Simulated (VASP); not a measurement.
Write the native input for VASP 6.6.1 that does the following.

| Property | Result |
| --- | --- |
| Task | single point |
| Functional | PBE |
| Potentials or basis | VASP PAW PBE potentials, release 64 (Dy_3, C), 4f in core |
| Cutoff | 600 eV |
| k mesh | 14 × 14 × 14 |
| Occupations | gaussian, width 0.1 eV |
| Spin | no spin polarisation |
| Dipole correction | no |
| Further INCAR settings | ALGO = Normal; EDIFF = 1e-06; NBANDS = 24 |

The structure of Dy3C lies in POSCAR:

```
Dy3C
1.0
   -1.7563626666      1.7563626666      7.0945330344
    1.7563626666     -1.7563626666      7.0945330344
    1.7563626666      1.7563626666     -7.0945330344
Dy C
3 1
Direct
    0.1664225605      0.1664225605      0.0000000000
    0.8335774395      0.8335774395      0.0000000000
    0.5000000000      0.5000000000      0.0000000000
    0.0000000000      0.0000000000      0.0000000000
```

These files were run (other wordings do the same):

INCAR

```
PREC = Accurate
ENCUT = 600
EDIFF = 1E-6
ISMEAR = 0
SIGMA = 0.1
LREAL = False
LASPH = True
NELM = 200
ALGO = Normal
ISIF = 2
LWAVE = False
LCHARG = False
GGA = PE
NBANDS = 24
GGA_COMPAT = False
LMAXMIX = 6
```

KPOINTS

```
regular mesh
0
Gamma
  14 14 14
```

Potentials or basis: VASP PAW PBE potentials, release 64 (Dy_3, C), 4f in core.

The run is started by

```sh
$ cat potpaw_PBE.64/Dy_3/POTCAR potpaw_PBE.64/C/POTCAR > POTCAR
$ mpirun -np 1 vasp_std > vasp.out
```

Results of the run:

```yaml
Pressure: 7.7 GPa
Largest_force: 0.040 eV/Å
Band_gap_on_the_k_mesh: zero (an odd number of electrons rules out a gap without spin polarisation)
```

Caveat: the cell stands under pressure; spin-orbit coupling is left out, which moves the levels of the heavy elements; the 4f electrons are frozen in the core, so they carry no moment and show no levels.

Run time: 14 min on 1 thread of Intel(R) Xeon(R) 6975P-C (Granite Rapids), with other jobs on the host, peak memory 0.83 GiB.
